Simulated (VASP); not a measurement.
C, 4 atoms in the cell. It takes space group I4_122 (No. 98, tetragonal). The conventional cell has a = 2.777 Å, b = 2.777 Å, c = 5.539 Å, α = 90.00°, β = 90.00°, γ = 90.00°. C (site symmetry 2) has 4 C at 1.45 to 1.59 Å within 1.9 Å. The cell was generated, and may not be a known phase.

| Quantity | Value |
| --- | --- |
| Program | VASP 6.6.1 |
| Task | single point |
| Functional | PBE |
| Potentials or basis | VASP PAW PBE potentials, release 64 (C) |
| Cutoff | 520 eV |
| k mesh | 8 × 8 × 8 |
| Occupations | gaussian, width 0.1 eV |
| Spin | collinear spin |
| Starting moments | [1.0, 1.0, 1.0, 1.0] μB |
| Dipole correction | no |
| Further INCAR settings | ALGO = Normal; EDIFF = 1e-06; NBANDS = 20 |

Potentials or basis: VASP PAW PBE potentials, release 64 (C).

Launch:

```sh
$ cat potpaw_PBE.64/C/POTCAR > POTCAR
$ mpirun -np 1 vasp_std > vasp.out
```

Hardware: 1 thread of Intel Xeon 8481C (shared host).

How long does it take, and how much memory?

It took 72 s on 1 thread of Intel Xeon 8481C, with other jobs on the host, peak memory 0.18 GiB. Counts: scf iterations 14, k points 59.
